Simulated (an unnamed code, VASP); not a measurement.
Given: the input of a run of VASP 6.6.1 on TiS2.

The input INCAR:

```
PREC = Accurate ; ENCUT = 500
EDIFF = 1E-6 ; ISMEAR = -1
SIGMA = 0.03 ; LREAL = F
LASPH = T ; NELM = 120
ALGO = Normal ; ISIF = 2
LWAVE = F ; LCHARG = F
GGA = PE ; NBANDS = 19
GGA_COMPAT = F
```

The input KPOINTS:

```
Automatic mesh
0
Gamma
  5 5 3
```

POSCAR

```
TiS2
1.0
    3.4120000000      0.0000000000      0.0000000000
   -1.7060000000      2.9548786777      0.0000000000
    0.0000000000      0.0000000000      5.6950000000
Ti S
1 2
Direct
    0.0000000000      0.0000000000      0.0000000000
    0.6666666667      0.3333333333      0.7500000000
    0.3333333333      0.6666666667      0.2500000000
```

Potentials or basis: VASP PAW PBE potentials, release 64 (Ti_sv, S).

Run with:

```sh
$ cat potpaw_PBE.64/Ti_sv/POTCAR potpaw_PBE.64/S/POTCAR > POTCAR
$ mpirun -np 1 vasp_std > vasp.out
```

Q: Set up the same calculation for the unnamed code. Potentials there: all-electron LAPW, scalar-relativistic.

A: As run (the cutoff follows the program's own potentials):

Contents of input.yaml:

```yaml
crystal:
  lattice:
    - [3.412, 0.0, 0.0]
    - [-1.706, 2.9548786777, 0.0]
    - [0.0, 0.0, 5.695]
  atoms:
    - { symbol: Ti, position: [0.0, 0.0, 0.0] }
    - { symbol: S, position: [0.6666666667, 0.3333333333, 0.75] }
    - { symbol: S, position: [0.3333333333, 0.6666666667, 0.25] }
kpoints:
  mp_grid: { grid: [5, 5, 3] }
scf:
  occupations: { method: fermi_dirac, width: 0.03 }
hamiltonian:
  xc: pbe
  pseudopotentials: { kind: all_electron, lapw: { basis_error: 0.003 } }
output:
  forces: true
  stress: true
  eigenvalues: true
```

Potentials or basis: all-electron LAPW, scalar-relativistic.

Launch:

```sh
$ dft run input.yaml --threads 2 --pin off --max-ram 6144MiB --backend cpu --events-out ev --progress --plain --runs-dir out
```

Both were run:

|  | VASP | unnamed code | unnamed code less VASP |
| --- | --- | --- | --- |
| gap on the k mesh at the Fermi level (eV) | none | none | - |
| pressure (GPa) | 0.5 | 0.6 | +0.07 |
| traceless stress, the component that is largest in VASP (GPa) | 0.54 | 0.48 | -0.066 |
| rms of the force components (eV/Å) | 0.053 | 0.055 | +0.0028 |

Atom by atom the forces differ by 0.003 eV/Å (rms over components). A gap of «none» marks a metal or a gap that the smearing closes. The unnamed code ran all-electron here, and VASP with PAW potentials.

The k mesh is coarse, so the values compare programs but aren't converged.

How long it took:

|  | VASP | unnamed code |
| --- | --- | --- |
| wall time | not given | 1.9 s |
| run on | 1 core | 2 threads |
| processor | Intel Xeon 8259CL | Arm Neoverse V2 |
| launch command | `mpirun -np 1 vasp_std > vasp.out` | `dft run input.yaml --threads 2 --pin off --max-ram 6144MiB --backend cpu --events-out ev --progress --plain --runs-dir out` |

Each run was timed once on a host shared with other jobs, which can slow it. A time includes anything else that the run computed. The unnamed code was a development build. These times show the scale of the cost.
